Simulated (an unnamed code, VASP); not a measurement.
One calculation of Co, two programs

File INCAR:

```
ALGO = Normal
EDIFF = 1E-6
ENCUT = 520
ISIF = 2
ISMEAR = -1
ISPIN = 2
LASPH = T
LCHARG = F
LMAXMIX = 4
LORBIT = 11
LREAL = F
LWAVE = F
MAGMOM = 1.594 1.614 1.614
NBANDS = 24
NELM = 150
PREC = Accurate
SIGMA = 0.05
```

Contents of KPOINTS:

```
k-points
0
Gamma
  12 12 17
```

File POSCAR:

```
Co
1.0
    3.8556030654      0.0000000000      0.0000000000
   -1.9278015327      3.3390502015      0.0000000000
    0.0000000000      0.0000000000      2.3767076119
Co
3
Direct
    0.0000000000      0.0000000000      0.0000000000
    0.3333333333      0.6666666667      0.5000000000
    0.6666666667      0.3333333333      0.5000000000
```

Input for the unnamed code:

```yaml
crystal:
  lattice:
    - [3.8556030654, 0.0, 0.0]
    - [-1.9278015327, 3.3390502015, 0.0]
    - [0.0, 0.0, 2.3767076119]
  atoms:
    - { symbol: Co, position: [0.0, 0.0, 0.0], spin: 1.594 }
    - { symbol: Co, position: [0.3333333333, 0.6666666667, 0.5], spin: 1.614 }
    - { symbol: Co, position: [0.6666666667, 0.3333333333, 0.5], spin: 1.614 }
hamiltonian:
  xc: lda
  pseudopotentials:
    kind: paw
    paw:
      Co: "pseudopotentials/Co.paw"
basis:
  ecutwfc: 420
  fft_grid_basis: typed
kpoints:
  mp_grid: { grid: [12, 12, 17], shift: [0, 0, 0] }
magnetization:
  spin_polarized: true
scf:
  occupations: { method: fermi_dirac, width: 0.05 }
```

Alike in both runs: task single point; functional LDA; k mesh 12 × 12 × 17; occupations fermi-dirac, width 0.05 eV; collinear spin.

```csv
,VASP,unnamed code
version,VASP 6.6.1,unnamed code
potentials or method,"VASP PAW LDA potentials, release 64 (Co), cutoff 520 eV","plane waves (420 eV) with PAW, scalar-relativistic"
valence electrons in the cell,27,51
```

The unnamed code gave:

```
net moment per atom (μB)                                      : 1.56
size of the moment on the site where the two differ most (μB) : 1.60
```

**Question.** Which values does VASP return?

**Answer.** net moment per atom (μB): 1.52; size of the moment on the site where the two differ most (μB): 1.52.

LDA's correlation is that of Perdew and Zunger in VASP and of Perdew and Wang (1992) in the unnamed code. Site moments also hang on the region over which each program counts them. VASP's potentials hold 27 valence electrons a cell and the unnamed code's 51, so a difference there can come from the potentials and not from the codes.
